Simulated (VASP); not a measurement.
# Ba2TeAs in VASP: notebook, part 2 of 2

VASP 6.6.1. Earlier steps stand in the parts before.

## (4) Relaxation of cell and atoms, PBE

This run uses another cell than the first one, of 50.74 Å³/atom.

Input file INCAR:

```
ALGO = Normal
EDIFF = 1E-6
EDIFFG = -0.04
ENCUT = 600
GGA = PE
IBRION = 2
ISIF = 3
ISMEAR = 0
LASPH = T
LCHARG = F
LREAL = F
LWAVE = F
NELM = 60
NSW = 90
PREC = Accurate
SIGMA = 0.1
```

Input file KPOINTS:

```
k-points
0
Gamma
  3 3 4
```

Input file POSCAR:

```
Ba2TeAs
1.0
    5.8601753585      0.0000000000      0.0000000000
   -2.9300876793      5.0750607311      0.0000000000
    0.0000000000      0.0000000000      6.8236923572
Ba Te As
2 1 1
Direct
    0.0000000000      0.0000000000      0.0000000000
    0.3333333333      0.6666666667      0.5000000000
    0.3333333333      0.6666666667      0.0000000000
    0.0000000000      0.0000000000      0.5000000000
```

Potentials or basis: VASP PAW PBE potentials, release 64 (Ba_sv, Te, As).

On the command line:

```sh
$ cat potpaw_PBE.64/Ba_sv/POTCAR potpaw_PBE.64/Te/POTCAR potpaw_PBE.64/As/POTCAR > POTCAR
$ mpirun -np 1 vasp_std > vasp.out
```

OUTCAR:

```text
EDIFF = 1E-6
   EDIFFG = -0.04
   ENCUT = 600
   GGA = PE
   IBRION = 2
   ISIF = 3
   ISMEAR = 0
   LASPH = T
   LREAL = F
   NELM = 60
   NSW = 90
   PREC = Accurate

 ion  position               nearest neighbor table
   1  0.000  0.000  0.000-   3 3.38   3 3.38   3 3.38   4 3.41   4 3.41
   2  0.333  0.667  0.500-   4 3.38   4 3.38   4 3.38   3 3.41   3 3.41
   3  0.333  0.667  0.000-   1 3.38   1 3.38   1 3.38   2 3.41   2 3.41
   4  0.000  0.000  0.500-   2 3.38   2 3.38   2 3.38   1 3.41   1 3.41

  LATTYP: Found a hexagonal cell.
 ALAT       =     5.8601753585
 C/A-ratio  =     1.1644177759

  Lattice vectors:

 A1 = (   5.8601753585,   0.0000000000,   0.0000000000)
 A2 = (  -2.9300876793,   5.0750607311,   0.0000000000)
 A3 = (   0.0000000000,   0.0000000000,   6.8236923572)

Analysis of symmetry for initial positions (statically):
=====================================================================
 Subroutine PRICEL returns:
 Original cell was already a primitive cell.

 Routine SETGRP: Setting up the symmetry group for a
 hexagonal supercell.

 Subroutine GETGRP returns: Found 12 space group operations
 (whereof 12 operations were pure point group operations)
 out of a pool of 24 trial point group operations.

The static configuration has the point symmetry D_3h.

Analysis of symmetry for dynamics (positions and initial velocities):
=====================================================================
 Subroutine PRICEL returns:
 Original cell was already a primitive cell.

 Routine SETGRP: Setting up the symmetry group for a
 hexagonal supercell.

 Subroutine GETGRP returns: Found 12 space group operations
 (whereof 12 operations were pure point group operations)
 out of a pool of 24 trial point group operations.

The dynamic configuration has the point symmetry D_3h.

 Subroutine INISYM returns: Found 12 space group operations
 (whereof 12 operations are pure point group operations),
 and found     1 'primitive' translations

----------------------------------------------------------------------------------------

                                     Primitive cell

  volume of cell :     202.9417

  direct lattice vectors                    reciprocal lattice vectors
     5.860175359  0.000000000  0.000000000     0.170643358  0.098520989  0.000000000
    -2.930087679  5.075060731  0.000000000     0.000000000  0.197041977  0.000000000
     0.000000000  0.000000000  6.823692357     0.000000000  0.000000000  0.146548225

  length of vectors
     5.860175359  5.860175359  6.823692357     0.197041977  0.197041977  0.146548225

  position of ions in fractional coordinates (direct lattice)
     0.000000000  0.000000000  0.000000000
[... 97 lines left out ...]
 conjugate gradient relaxation of ions
 non-spin polarized calculation
 Gauss-broadening in eV      SIGMA  =   0.10
  energy-cutoff  :      600.00
  volume of cell :      202.94
 maximum number of plane-waves:      6798
 NGX is ok and might be reduce to    48
   NGX = 23   NGY = 23   NGZ = 27

--------------------------------------- Ionic step        1  -------------------------------------------

 number of electron      30.9999999 magnetization

 Free energy of the ion-electron system (eV)
  ---------------------------------------------------
  ext. energy  EPLUGINS =         0.00000000
  ---------------------------------------------------
  free energy    TOTEN  =       -15.98369486 eV

  energy without entropy =      -15.95312980  energy(sigma->0) =      -15.96841233

------------------------ aborting loop because EDIFF is reached ----------------------------------------

  FORCE on cell =-STRESS in cart. coord.  units (eV):
  Direction    XX          YY          ZZ          XY          YZ          ZX
  --------------------------------------------------------------------------------------
  -------------------------------------------------------------------------------------
  Total        0.2113136      0.2113136     -0.2191784     -0.0000000      0.0000000      0.0000000
  in kB        1.6682715      1.6682715     -1.7303622     -0.0000000      0.0000000      0.0000000
  external PRESSURE =       0.5353936 kB  Pullay stress =       0.0000000 kB

 VOLUME and BASIS-vectors are now :
 -----------------------------------------------------------------------------
  energy-cutoff  :      600.00
  volume of cell :      202.94
      direct lattice vectors                 reciprocal lattice vectors
     5.860175359  0.000000000  0.000000000     0.170643358  0.098520989  0.000000000
    -2.930087679  5.075060731  0.000000000     0.000000000  0.197041977  0.000000000
     0.000000000  0.000000000  6.823692357     0.000000000  0.000000000  0.146548225

 POSITION                                       TOTAL-FORCE (eV/Angst)
 -----------------------------------------------------------------------------------
      0.00000      0.00000      0.00000         0.000000      0.000000      0.000000
     -0.00000      3.38337      3.41185        -0.000000      0.000000      0.000000
     -0.00000      3.38337      0.00000         0.000000      0.000000      0.000000
      0.00000      0.00000      3.41185         0.000000      0.000000      0.000000
 -----------------------------------------------------------------------------------
    total drift:                                0.000000     -0.000000     -0.000000

  FREE ENERGIE OF THE ION-ELECTRON SYSTEM (eV)
  ---------------------------------------------------
  free  energy   TOTEN  =       -15.9836948571 eV

  energy  without entropy=      -15.9531297989  energy(sigma->0) =      -15.96841233

--------------------------------------- Ionic step        2  -------------------------------------------

 number of electron      31.0000000 magnetization

 Free energy of the ion-electron system (eV)
  ---------------------------------------------------
  ext. energy  EPLUGINS =         0.00000000
  ---------------------------------------------------
  free energy    TOTEN  =       -15.98484369 eV

  energy without entropy =      -15.95517943  energy(sigma->0) =      -15.97001156

 E-fermi :   0.7026     XC(G=0):  -7.1624

 val. band max:        0.6219733945   @ k =   0.3333   0.0000   0.2500
 cond. band min:       0.7115540094   @ k =   0.3333   0.3333   0.2500
 fundamental gap:      0.0895806149
 Fermi energy:         0.7026042439

 k-point     1 :       0.0000    0.0000    0.0000
  band No.  band energies     occupation
      1     -26.4943      2.00000
      2     -26.4284      2.00000
      3     -11.8090      2.00000
      4     -11.7664      2.00000
      5     -11.7664      2.00000
      6     -11.6282      2.00000
[... 175 lines left out ...]
      6     -11.6632      2.00000
[... 11 lines left out ...]
     18       3.6110      0.00000
     19       4.7929      0.00000

------------------------ aborting loop because EDIFF is reached ----------------------------------------

  FORCE on cell =-STRESS in cart. coord.  units (eV):
  Direction    XX          YY          ZZ          XY          YZ          ZX
  --------------------------------------------------------------------------------------
  -------------------------------------------------------------------------------------
  Total        0.0785173      0.0785173     -0.0975229     -0.0000000      0.0000000      0.0000000
  in kB        0.6183628      0.6183628     -0.7680413     -0.0000000      0.0000000      0.0000000
  external PRESSURE =       0.1562281 kB  Pullay stress =       0.0000000 kB

 VOLUME and BASIS-vectors are now :
 -----------------------------------------------------------------------------
  energy-cutoff  :      600.00
  volume of cell :      203.44
      direct lattice vectors                 reciprocal lattice vectors
     5.875110497 -0.000000000  0.000000000     0.170209565  0.098270538 -0.000000000
    -2.937555248  5.087994940  0.000000000     0.000000000  0.196541076 -0.000000000
     0.000000000  0.000000000  6.805654357     0.000000000  0.000000000  0.146936642

 POSITION                                       TOTAL-FORCE (eV/Angst)
 -----------------------------------------------------------------------------------
      0.00000     -0.00000      0.00000         0.000000      0.000000      0.000000
     -0.00000      3.39200      3.40283         0.000000     -0.000000      0.000000
     -0.00000      3.39200      0.00000        -0.000000      0.000000      0.000000
      0.00000      0.00000      3.40283         0.000000     -0.000000      0.000000
 -----------------------------------------------------------------------------------
    total drift:                                0.000000     -0.000000     -0.000000

  FREE ENERGIE OF THE ION-ELECTRON SYSTEM (eV)
  ---------------------------------------------------
  free  energy   TOTEN  =       -15.9848436887 eV

  energy  without entropy=      -15.9551794337  energy(sigma->0) =      -15.97001156

 reached required accuracy - stopping structural energy minimisation
```

OSZICAR:

```text
N       E                     dE             d eps       ncg     rms          rms(c)
DAV:   1     0.233817407788E+03    0.23382E+03   -0.12611E+04   342   0.145E+03
DAV:   2     0.511372178581E+01   -0.22870E+03   -0.22449E+03   484   0.235E+02
DAV:   3    -0.154606530613E+02   -0.20574E+02   -0.20415E+02   430   0.830E+01
[... 15 lines left out ...]
DAV:   2    -0.159861272716E+02    0.30266E-02   -0.48724E-03   410   0.399E-01    0.134E-01
DAV:   3    -0.159848441767E+02    0.12831E-02   -0.30599E-03   381   0.328E-01    0.368E-02
DAV:   4    -0.159848438561E+02    0.32059E-06   -0.14702E-04   501   0.601E-02    0.213E-02
DAV:   5    -0.159848429210E+02    0.93510E-06   -0.20608E-05   406   0.255E-02    0.502E-03
DAV:   6    -0.159848436887E+02   -0.76773E-06   -0.16828E-06   273   0.786E-03
   2 F= -.15984844E+02 E0= -.15970012E+02  d E =-.114883E-02
```

CONTCAR:

```text
Ba2TeAs
   1.00000000000000
     5.8751104967371059   -0.0000000000001471    0.0000000000000000
    -2.9375552484188074    5.0879949402224955    0.0000000000000000
     0.0000000000000000    0.0000000000000000    6.8056543574322275
  Ba              Te              As
     2     1     1
Direct
     0.0000000000000000    0.0000000000000000    0.0000000000000000
     0.3333333332999970    0.6666666667000030    0.5000000000000000
     0.3333333332999970    0.6666666667000030    0.0000000000000000
     0.0000000000000000    0.0000000000000000    0.5000000000000000

  0.00000000E+00  0.00000000E+00  0.00000000E+00
  0.00000000E+00  0.00000000E+00  0.00000000E+00
  0.00000000E+00  0.00000000E+00  0.00000000E+00
  0.00000000E+00  0.00000000E+00  0.00000000E+00
```

Wall time 87 s (1 thread of Intel Xeon Platinum 8259CL at 2.50GHz (Skylake/Cascade Lake), shared host); peak memory 0.39 GiB.

Results:

```
Free energy                           : -15.9848 eV
Relaxed volume                        : 50.86 Å³/atom
Relaxed cell                          : a = 5.875 Å, b = 5.875 Å, c = 6.806 Å, α = 90.00°, β = 90.00°, γ = 120.00°
Space group after relaxing (to 0.1 Å) : P-6m2 (No. 187)
Energy gained by relaxing             : 0.3 meV/atom
Ionic steps                           : 2
Pressure after relaxing               : 0.0 GPa
Band gap on the k mesh                : zero (an odd number of electrons rules out a gap without spin polarisation)
```

Stress tensor (GPa, compression positive):
```
 0.06  0.00  0.00
 0.00  0.06  0.00
 0.00  0.00 -0.08
```

The path:
| step | energy change (eV) | largest force (eV/Å) | pressure (GPa) | volume (Å³) |
| --- | --- | --- | --- | --- |
| 1 | 0.0000 | 0.0000 | 0.05 | 202.94 |
| 2 | -0.0011 | 0.0000 | 0.02 | 203.44 |

Final structure:
```xyz
4
Lattice="5.8751 0.0000 0.0000 -2.9376 5.0880 0.0000 0.0000 0.0000 6.8057" Properties=species:S:1:pos:R:3 pbc="T T T"
Ba    0.0000    0.0000    0.0000
Ba    0.0000    3.3920    3.4028
Te    0.0000    3.3920    0.0000
As    0.0000    0.0000    3.4028
```

Caveat: the k points lie up to 0.41 Å⁻¹ apart in the final cell, too coarse for converged energies and pressures of a metal; spin-orbit coupling is left out, which moves the levels of the heavy elements.

## (5) Single point, PBE

Input file INCAR:

```
SYSTEM = Ba2TeAs
PREC     = Accurate       ! precision mode
ENCUT    = 520            ! plane-wave cutoff, eV
EDIFF    = 1E-7           ! SCF threshold, eV
ISMEAR   = 0              ! smearing method
SIGMA    = 0.1            ! smearing width, eV
LREAL    = .False.        ! projectors in reciprocal space
LASPH    = .True.         ! aspherical terms in the spheres
NELM     = 100            ! most SCF steps
ALGO     = Normal         ! electronic algorithm
ISIF     = 2              ! what is computed and relaxed
LWAVE    = .False.        ! write WAVECAR
LCHARG   = .True.         ! write CHGCAR
GGA      = PE             ! functional
LELF     = .True.         ! ELF
LVHAR    = .True.       
NBANDS   = 24             ! bands
```

Input file KPOINTS:

```
Automatic mesh
0
Gamma
  12 12 8
  0 0 0
```

Input file POSCAR:

```
Ba2TeAs
1.0
    5.8518400838      0.0000000000      0.0000000000
   -2.9259200419      5.0678421715      0.0000000000
    0.0000000000      0.0000000000      6.7973663153
Ba Te As
2 1 1
Direct
    0.0000000000      0.0000000000      0.0000000000
    0.3333333333      0.6666666667      0.5000000000
    0.3333333333      0.6666666667      0.0000000000
    0.0000000000      0.0000000000      0.5000000000
```

On the command line:

```sh
$ cat potpaw_PBE.64/Ba_sv/POTCAR potpaw_PBE.64/Te/POTCAR potpaw_PBE.64/As/POTCAR > POTCAR
$ mpirun -np 1 vasp_std > vasp.out
```

Run time: 10 min. Hardware: 1 thread of Intel Xeon Platinum 8259CL at 2.50GHz (Skylake/Cascade Lake), shared host; peak memory 0.69 GiB.

It converged, with:

| Property | Result |
| --- | --- |
| Free energy | -15.9763 eV |
| Pressure | 0.2 GPa |
| Band gap on the k mesh | zero (an odd number of electrons rules out a gap without spin polarisation) |

Stress tensor (GPa, compression positive):
```
0.21 0.00 0.00
0.00 0.21 0.00
0.00 0.00 0.32
```

Levels at points of the mesh, in eV from the Fermi level:
```
           k point  band 13  band 14  band 15  band 16  band 17  band 18  band 19  band 20
(0.00, 0.00, 0.00)    -0.78    -0.34    -0.34     0.47     2.27     2.76     2.76     3.77
(0.50, 0.00, 0.00)    -0.77    -0.49     0.03     0.16     2.31     2.75     2.94     3.88
(0.00, 0.00, 0.50)    -1.33    -0.85    -0.47    -0.47     3.13     3.15     4.32     4.32
(0.50, 0.00, 0.50)    -0.94    -0.65    -0.47    -0.08     3.04     3.26     3.94     3.99
```

Caveat: spin-orbit coupling is left out, which moves the levels of the heavy elements.

## (6) The runs side by side

| task | cell | k mesh | cutoff (eV) | gap on the mesh (eV) | pressure (GPa) |
| --- | --- | --- | --- | --- | --- |
| single point | a = 5.855, b = 5.855, c = 6.787 Å, angles 90.0, 90.0, 120.0°, 4 atoms | 3 × 3 × 4 | 520 | none | 0.2 |
| single point | a = 5.860, b = 5.860, c = 6.824 Å, angles 90.0, 90.0, 120.0°, 4 atoms | 6 × 6 × 2 | 520 | none | 0.1 |
| relaxation of cell and atoms | relaxed from a = 5.860, b = 5.860, c = 6.824 Å, angles 90.0, 90.0, 120.0°, 4 atoms | 3 × 3 × 4 | 600 | none | 0.0 |
| single point | a = 5.852, b = 5.852, c = 6.797 Å, angles 90.0, 90.0, 120.0°, 4 atoms | 12 × 12 × 8 | 520 | none | 0.2 |

Alike in all rows: level PBE; potentials or basis VASP PAW PBE potentials, release 64 (Ba_sv, Te, As); no spin polarisation; smearing gaussian 0.1 eV.

Caveats: some runs use coarse meshes; spin-orbit coupling is left out, which moves the levels of the heavy elements.

Absolute energies hang on the potentials; compare differences alone.
